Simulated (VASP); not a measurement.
Crystal: TePb.

```xyz
2
Lattice="0.0000 3.2678 3.2678 3.2678 0.0000 3.2678 3.2678 3.2678 0.0000" Properties=species:S:1:pos:R:3 pbc="T T T"
Pb    0.0000    0.0000    0.0000
Te    3.2678    3.2678    3.2678
```

Base run:

| Item | Value |
| --- | --- |
| Program | VASP 6.6.1 |
| Functional | r2SCAN |
| Potentials or basis | VASP PAW PBE potentials, release 64 (Pb_d, Te) |
| Cutoff | 550 eV |
| k mesh | 4 × 4 × 4 |
| Occupations | gaussian, width 0.01 eV |
| Spin | no spin polarisation |

Its results: band gap on the k mesh 1.09 eV, direct; pressure 0.0 GPa.

Problem. After a change of settings the same cell gave: band gap on the k mesh 0.80 eV, direct; pressure 0.6 GPa. Which change was it?
A. functional from r2SCAN to PBEsol; cutoff from 550 eV to 500 eV
B. functional from r2SCAN to LDA; potentials or basis from VASP PAW PBE potentials, release 64 (Pb_d, Te) to VASP PAW LDA potentials, release 64 (Pb_d, Te); cutoff from 550 eV to 500 eV
C. functional from r2SCAN to PBE; cutoff from 550 eV to 500 eV

Solution. C.

r2SCAN gives the wider gap, since meta-GGAs in the generalised Kohn-Sham scheme recover part of the derivative discontinuity.

Caveats: spin-orbit coupling is left out, which moves the levels of the heavy elements; the PAW data sets were made with another functional, which shifts forces and pressure a little (some runs).

Wall time of the runs with 2 atoms in the input: LDA single point, 17 s; PBEsol single point, 31 s; PBE single point (2 runs), 25 to 63 s each; r2SCAN single point, 2 min. They ran on one MPI rank of Intel Xeon 8259CL. Launch command: `mpirun -np 1 vasp_std > vasp.out`. Each time covers all that its run computed. The hosts were shared with other jobs, which can slow a run.
